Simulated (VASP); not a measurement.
# Ti2NO2 in VASP: relaxation of the atoms with PBE+D3(BJ)

Aim: the relaxation of the atoms of Ti2NO2 with PBE+D3(BJ).

Program: VASP 6.6.1. These are calculated values, not measurements. Logs are shortened: lines on timing, memory, paths and dates and some standing lists are left out, and cuts for length are marked.

### 1 The cell of the first run

The cell holds a slab with vacuum, 5 atoms: a = 2.977 Å, b = 2.977 Å, c = 21.426 Å, α = 90.00°, β = 90.00°, γ = 120.00°.

### 2 Relaxation of the atoms, PBE+D3(BJ)

File INCAR:

```
PREC = Accurate
ENCUT = 520
EDIFF = 1E-7
ISMEAR = 0
SIGMA = 0.05
LREAL = False
LASPH = True
NELM = 120
ALGO = Normal
ISIF = 2
LWAVE = False
LCHARG = False
LDIPOL = True
IDIPOL = 3
DIPOL = 0.5 0.5 0.500
GGA = PE
IVDW = 12
IBRION = 2
NSW = 60
EDIFFG = -0.04
GGA_COMPAT = False
NELMIN = 4
NELMDL = -8
```

File KPOINTS:

```
Automatic mesh
0
Gamma
  12 12 1
```

File POSCAR:

```
Ti2NO2
1.0
    2.9766524351      0.0000000000      0.0000000000
   -1.4883262175      2.5778566270      0.0000000000
    0.0000000000      0.0000000000     21.4261997293
Ti N O
2 1 2
Direct
    0.3333333333      0.6666666667      0.5588697957
    0.6666666667      0.3333333333      0.4411302048
    0.0000000000      0.0000000000      0.5000000001
    0.6666666667      0.3333333333      0.6032894257
    0.3333333333      0.6666666667      0.3967105743
```

Potentials or basis: VASP PAW PBE potentials, release 64 (Ti_sv, N, O).

The run is started by

```
$ cat potpaw_PBE.64/Ti_sv/POTCAR potpaw_PBE.64/N/POTCAR potpaw_PBE.64/O/POTCAR > POTCAR
$ mpirun -np 1 vasp_std > vasp.out
```

OUTCAR:

```text
PREC = Accurate
   ENCUT = 520
   EDIFF = 1E-7
   ISMEAR = 0
   LREAL = False
   LASPH = True
   NELM = 120
   ISIF = 2
   GGA = PE
   IVDW = 12
   IBRION = 2
   NSW = 60
   EDIFFG = -0.04
   NELMIN = 4
   NELMDL = -8
 IVDW          = 12

 ion  position               nearest neighbor table
   1  0.333  0.667  0.559-   4 1.96   4 1.96   4 1.96   3 2.13   3 2.13   3 2.13
   2  0.667  0.333  0.441-   5 1.96   5 1.96   5 1.96   3 2.13   3 2.13   3 2.13
   3  0.000  0.000  0.500-   2 2.13   2 2.13   2 2.13   1 2.13   1 2.13   1 2.13
   4  0.667  0.333  0.603-   1 1.96   1 1.96   1 1.96
   5  0.333  0.667  0.397-   2 1.96   2 1.96   2 1.96

  LATTYP: Found a hexagonal cell.
 ALAT       =     2.9766524351
 C/A-ratio  =     7.1980858352

  Lattice vectors:

 A1 = (   2.9766524351,   0.0000000000,   0.0000000000)
 A2 = (  -1.4883262175,   2.5778566270,   0.0000000000)
 A3 = (   0.0000000000,   0.0000000000,  21.4261997293)

Analysis of symmetry for initial positions (statically):
=====================================================================
 Subroutine PRICEL returns:
 Original cell was already a primitive cell.

 Routine SETGRP: Setting up the symmetry group for a
 hexagonal supercell.

 Subroutine GETGRP returns: Found 12 space group operations
 (whereof 12 operations were pure point group operations)
 out of a pool of 24 trial point group operations.

The static configuration has the point symmetry D_3d.

Analysis of symmetry for dynamics (positions and initial velocities):
=====================================================================
 Subroutine PRICEL returns:
 Original cell was already a primitive cell.

 Routine SETGRP: Setting up the symmetry group for a
 hexagonal supercell.

 Subroutine GETGRP returns: Found 12 space group operations
 (whereof 12 operations were pure point group operations)
 out of a pool of 24 trial point group operations.

The dynamic configuration has the point symmetry D_3d.

 Subroutine INISYM returns: Found 12 space group operations
 (whereof 12 operations are pure point group operations),
 and found     1 'primitive' translations

----------------------------------------------------------------------------------------

                                     Primitive cell

  volume of cell :     164.4114

  direct lattice vectors                    reciprocal lattice vectors
     2.976652435  0.000000000  0.000000000     0.335947855  0.193959584  0.000000000
    -1.488326218  2.577856627  0.000000000     0.000000000  0.387919169  0.000000000
     0.000000000  0.000000000 21.426199729     0.000000000  0.000000000  0.046671832

  length of vectors
     2.976652435  2.976652435 21.426199729     0.387919169  0.387919169  0.046671832

  position of ions in fractional coordinates (direct lattice)
     0.333333333  0.666666667  0.558869796
     0.666666667  0.333333333  0.441130205
     0.000000000  0.000000000  0.500000000
     0.666666667  0.333333333  0.603289426
     0.333333333  0.666666667  0.396710574

  ion indices of the primitive-cell ions
   primitive index   ion index
                 1           1
                 2           2
                 3           3
                 4           4
                 5           5

----------------------------------------------------------------------------------------

 KPOINTS: Automatic mesh

Automatic generation of k-mesh.
 Grid dimensions read from file:
 generate k-points for:   12   12    1

 Generating k-lattice:

  Cartesian coordinates                     Fractional coordinates (reciprocal lattice)
     0.027995655  0.016163299  0.000000000     0.083333333  0.000000000  0.000000000
     0.000000000  0.032326597  0.000000000     0.000000000  0.083333333  0.000000000
     0.000000000  0.000000000  0.046671832     0.000000000  0.000000000  1.000000000

  Length of vectors
     0.032326597  0.032326597  0.046671832

  Shift w.r.t. Gamma in fractional coordinates (k-lattice)
     0.000000000  0.000000000  0.000000000

 Subroutine IBZKPT returns following result:
 ===========================================

 Found     19 irreducible k-points:

 Following reciprocal coordinates:
            Coordinates               Weight
  0.000000  0.000000  0.000000      1.000000
  0.083333  0.000000  0.000000      6.000000
  0.166667  0.000000  0.000000      6.000000
  0.250000  0.000000  0.000000      6.000000
  0.333333  0.000000  0.000000      6.000000
  0.416667  0.000000  0.000000      6.000000
[... 11 lines left out ...]
  0.333333  0.250000  0.000000     12.000000
  0.333333  0.333333  0.000000      2.000000
   k-points           NKPTS =     19   k-points in BZ     NKDIM =     19   number of bands    NBANDS=     24
   number of dos      NEDOS =    301   number of ions     NIONS =      5
   total plane-waves  NPLWV =  92160
   dimension x,y,z NGX =    24 NGY =   24 NGZ =  160
   dimension x,y,z NGXF=    48 NGYF=   48 NGZF=  320
   ions per type =               2   1   2
   NGX,Y,Z   is equivalent  to a cutoff of  13.40, 13.40, 12.41 a.u.
   NGXF,Y,Z  is equivalent  to a cutoff of  26.81, 26.81, 24.83 a.u.
 SYSTEM =  unknown system
   PREC   = accura    normal or accurate (medium, high low for compatibility)
   ISTART =      0    job   : 0-new  1-cont  2-samecut
   ICHARG =      2    charge: 1-file 2-atom 10-const
   ISPIN  =      1    spin polarized calculation?
   LNONCOLLINEAR =      F non collinear calculations
   LSORBIT =      F    spin-orbit coupling
   LASPH  =      T    aspherical Exc in radial PAW
   ENCUT  =  520.0 eV  38.22 Ry    6.18 a.u.   5.53  5.53 39.84*2*pi/ulx,y,z
   NELM   =    120;   NELMIN=  4; NELMDL= -8     # of ELM steps
   EDIFF  = 0.1E-06   stopping-criterion for ELM
   LREAL  =      F    real-space projection
   EDIFFG = -.4E-01   stopping-criterion for IOM
   NSW    =     60    number of steps for IOM
   IBRION =      2    ionic relax: 0-MD 1-quasi-New 2-CG
   NFREE  =      1    steps in history (QN), initial steepest desc. (CG)
   ISIF   =      2    stress and relaxation
   ISYM   =      2    0-nonsym 1-usesym 2-fastsym
   POTIM  = 0.5000    time-step for ionic-motion
   TEBEG  =    0.0;   TEEND  =   0.0 temperature during run
   PSTRESS=    0.0 pullay stress
   NELECT =      41.0000    total number of electrons
   NUPDOWN=      -1.0000    fix difference up-down
   EMIN   =  10.00;   EMAX   =-10.00  energy-range for DOS
   EFERMI =   0.00;   METHOD = LEGACY
   ISMEAR =     0;   SIGMA  =   0.05  broadening in eV -4-tet -1-fermi 0-gaus
   EFERMI_NEDOS =   21; number of points for ismear=-14 and -15
   IALGO  =     38    algorithm
   IMIX   =      4    mixing-type and parameters
     AMIX     =   0.40;   BMIX     =  1.00
     AMIX_MAG =   1.60;   BMIX_MAG =  1.00
  volume/ion in A,a.u.               =      32.88       221.90
  Fermi-wavevector in a.u.,A,eV,Ry     =   1.030446  1.947261 14.446937  1.061820
  Thomas-Fermi vector in A             =   2.164545
   LORBIT       =      0    0 simple, 1 ext, 2 COOP (PROOUT), +10 PAW based schemes
   GGA     = PE    functional components
   LHFCALC =     F    Hartree Fock is set to
   AEXX    =    0.0000 exact exchange contribution
   IVDW    =    12    specifies the selected vdW correction
   LEPSILON=     F    determine dielectric tensor
   LRPA    =     F    only Hartree local field effects (RPA)
 conjugate gradient relaxation of ions
 non-spin polarized calculation
 Gauss-broadening in eV      SIGMA  =   0.05
  energy-cutoff  :      520.00
  volume of cell :      164.41
 maximum number of plane-waves:      4507
 NGX is ok and might be reduce to    24
   NGX = 11   NGY = 11   NGZ = 79

 dipolmoment           0.000000      0.000000      0.000000 electrons x Angstroem

--------------------------------------- Ionic step        1  -------------------------------------------

 number of electron      41.0000003 magnetization

 Free energy of the ion-electron system (eV)
  ---------------------------------------------------
  ext. energy  EPLUGINS =         0.00000000
  ---------------------------------------------------
  free energy    TOTEN  =       -45.95564994 eV

  energy without entropy =      -45.95256337  energy(sigma->0) =      -45.95410665

------------------------ aborting loop because EDIFF is reached ----------------------------------------

 Edisp (eV)   -1.20525

 E8    (eV) :    -0.5188

  FORCE on cell =-STRESS in cart. coord.  units (eV):
  Direction    XX          YY          ZZ          XY          YZ          ZX
  --------------------------------------------------------------------------------------
  -------------------------------------------------------------------------------------
  Total       0.24831     0.24831     0.11400     0.00000    -0.00000     0.00000
  in kB       2.41974     2.41974     1.11093     0.00000    -0.00000     0.00000
  external pressure =        1.98 kB  Pullay stress =        0.00 kB

 VOLUME and BASIS-vectors are now :
 -----------------------------------------------------------------------------
  energy-cutoff  :      520.00
  volume of cell :      164.41
      direct lattice vectors                 reciprocal lattice vectors
     2.976652435  0.000000000  0.000000000     0.335947855  0.193959584  0.000000000
    -1.488326218  2.577856627  0.000000000     0.000000000  0.387919169  0.000000000
     0.000000000  0.000000000 21.426199729     0.000000000  0.000000000  0.046671832
[... 44 lines left out ...]
 POSITION                                       TOTAL-FORCE (eV/Angst)
 -----------------------------------------------------------------------------------
     -0.00000      1.71857     11.97326         0.000000      0.000000      0.050210
      1.48833      0.85929      9.45294        -0.000000      0.000000     -0.050210
      2.97665      0.00000     10.71310         0.000000      0.000000      0.000000
      1.48833      0.85929     12.92891        -0.000000      0.000000     -0.004398
     -0.00000      1.71857      8.49729        -0.000000      0.000000      0.004398
 -----------------------------------------------------------------------------------
    total drift:                                0.000000      0.000000     -0.000037

  FREE ENERGIE OF THE ION-ELECTRON SYSTEM (eV)
  ---------------------------------------------------
  free  energy   TOTEN  =       -47.1610084745 eV

  energy  without entropy=      -47.1579728703  energy(sigma->0) =      -47.15949067

--------------------------------------- Ionic step        3  -------------------------------------------

 number of electron      41.0000004 magnetization

 dipolmoment           0.000000      0.000000     -0.000000 electrons x Angstroem

 Free energy of the ion-electron system (eV)
  ---------------------------------------------------
  ext. energy  EPLUGINS =         0.00000000
  ---------------------------------------------------
  free energy    TOTEN  =       -45.95581026 eV

  energy without entropy =      -45.95276073  energy(sigma->0) =      -45.95428549

 E-fermi :  -1.4631     XC(G=0):  -4.1661

 val. band max:       -1.4854963549   @ k =   0.1667   0.0833   0.0000
 cond. band min:      -1.4395157815   @ k =   0.0000   0.0000   0.0000
 fundamental gap:      0.0459805733
 Fermi energy:        -1.4631467221

 k-point     1 :       0.0000    0.0000    0.0000
  band No.  band energies     occupation
      1     -59.7089      2.00000
      2     -59.6697      2.00000
      3     -36.1081      2.00000
      4     -35.8303      2.00000
      5     -35.7310      2.00000
      6     -35.7310      2.00000
[... 16 lines left out ...]
     23      -0.6894      0.00000
     24      -0.4928      0.00000
[... 465 lines left out ...]
      4     -36.1571      2.00000
      5     -36.1137      2.00000
      6     -36.0130      2.00000
[... 16 lines left out ...]
     23      -0.4574      0.00000
     24       0.3514      0.00000

------------------------ aborting loop because EDIFF is reached ----------------------------------------

 vacuum level on the upper side and lower side of the slab       (xc-potential included)        -0.010        -0.010

 Edisp (eV)   -1.20522

 E8    (eV) :    -0.5188

  FORCE on cell =-STRESS in cart. coord.  units (eV):
  Direction    XX          YY          ZZ          XY          YZ          ZX
  --------------------------------------------------------------------------------------
  -------------------------------------------------------------------------------------
  Total       0.18520     0.18520     0.05948     0.00000     0.00000     0.00000
  in kB       1.80480     1.80480     0.57959     0.00000     0.00000     0.00000
  external pressure =        1.40 kB  Pullay stress =        0.00 kB

 VOLUME and BASIS-vectors are now :
 -----------------------------------------------------------------------------
  energy-cutoff  :      520.00
  volume of cell :      164.41
      direct lattice vectors                 reciprocal lattice vectors
     2.976652435  0.000000000  0.000000000     0.335947855  0.193959584  0.000000000
    -1.488326218  2.577856627  0.000000000     0.000000000  0.387919169  0.000000000
     0.000000000  0.000000000 21.426199729     0.000000000  0.000000000  0.046671832

 POSITION                                       TOTAL-FORCE (eV/Angst)
 -----------------------------------------------------------------------------------
     -0.00000      1.71857     11.97360         0.000000     -0.000000      0.029054
      1.48833      0.85929      9.45260        -0.000000      0.000000     -0.029054
      0.00000      0.00000     10.71310        -0.000000      0.000000      0.000000
      1.48833      0.85929     12.92814         0.000000      0.000000      0.012566
     -0.00000      1.71857      8.49806        -0.000000      0.000000     -0.012566
 -----------------------------------------------------------------------------------
    total drift:                                0.000000     -0.000000     -0.000037

  FREE ENERGIE OF THE ION-ELECTRON SYSTEM (eV)
  ---------------------------------------------------
  free  energy   TOTEN  =       -47.1610283163 eV

  energy  without entropy=      -47.1579787869  energy(sigma->0) =      -47.15950355

 reached required accuracy - stopping structural energy minimisation

 vacuum level on the upper side and lower side of the slab         4.360         4.360
```

Run time: 6.3 min. Hardware: 1 thread of Intel Xeon 8259CL, shared host; peak memory 0.35 GiB.

What came out:

| Property | Result |
| --- | --- |
| Free energy | -47.1610 eV |
| Energy gained by relaxing | 0.0 meV/atom |
| Ionic steps | 3 |
| Largest force after relaxing | 0.029 eV/Å |
| Band gap on the k mesh | zero (an odd number of electrons rules out a gap without spin polarisation) |
| Dispersion energy per atom | -0.241 eV |

Forces on the atoms (eV/Å):
```
Ti   0.000  0.000  0.029
Ti   0.000  0.000 -0.029
N    0.000  0.000  0.000
O    0.000  0.000  0.013
O    0.000  0.000 -0.013
```

The path:
| step | energy change (eV) | largest force (eV/Å) | pressure (GPa) |
| --- | --- | --- | --- |
| 1 | 0.0000 | 0.0562 | 0.20 |
| 2 | -0.0001 | 0.0502 | 0.12 |
| 3 | -0.0001 | 0.0291 | 0.14 |

Final structure:
```yaml
crystal:
  lattice:
    - [2.97665, 0.00000, 0.00000]
    - [-1.48833, 2.57786, 0.00000]
    - [0.00000, 0.00000, 21.42620]
  atoms:
    - { symbol: Ti, position: [0.33333, 0.66667, 0.55883] }
    - { symbol: Ti, position: [0.66667, 0.33333, 0.44117] }
    - { symbol: N, position: [0.00000, 0.00000, 0.50000] }
    - { symbol: O, position: [0.66667, 0.33333, 0.60338] }
    - { symbol: O, position: [0.33333, 0.66667, 0.39662] }
```

Caveat: an odd number of electrons without spin polarisation forces a metal; a magnetic or distorted state may lie lower.
